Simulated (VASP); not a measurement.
# WSe2 (n.a): single point with PBEsol

The system is WSe2 (n.a), a slab with vacuum.

```
Se W
1.0
     3.25630    0.00000    0.00000
    -1.62815    2.82004    0.00000
     0.00000    0.00000   26.54000
Se W
2 1
Cartesian
  1.6282 0.9400 7.7038
  1.6282 0.9400 11.0599
  0.0000 1.8800 9.3819
```

```yaml
Program: VASP 6.6.1
Task: single point
Functional: PBEsol
Potentials_or_basis: VASP PAW PBE potentials, release 64 (Se, W_sv)
Cutoff: 400 eV
k_mesh: 12 × 12 × 1
Occupations: gaussian, width 0.04 eV
Spin: no spin polarisation
```

```
Largest force          : 0.063 eV/Å
Band gap on the k mesh : 1.66 eV, indirect (least direct gap 1.75 eV)
```

Forces in eV/Å, atoms in the order of the input:
```
Se   0.000  0.000 -0.063
Se   0.000  0.000  0.063
W    0.000  0.000  0.000
```

Levels at points of the mesh, in eV from the valence-band top:
| k point | band 10 | band 11 | band 12 | band 13 | band 14 | band 15 | band 16 | band 17 |
| --- | --- | --- | --- | --- | --- | --- | --- | --- |
| (0.00, 0.00, 0.00) | -2.30 | -1.14 | -1.14 | -0.47 | 3.10 | 3.10 | 3.29 | 3.29 |
| (0.50, 0.00, 0.00) | -2.99 | -2.23 | -1.04 | -0.81 | 2.59 | 2.88 | 3.77 | 4.49 |

Wall time 2.1 min on 1 thread of Intel(R) Xeon(R) Platinum 8375C CPU @ 2.90GHz (Ice Lake) (shared host), peak memory 0.33 GiB.

Caveat: the PAW data sets were made with another functional, which shifts forces and pressure a little; spin-orbit coupling is left out, which moves the levels of the heavy elements.
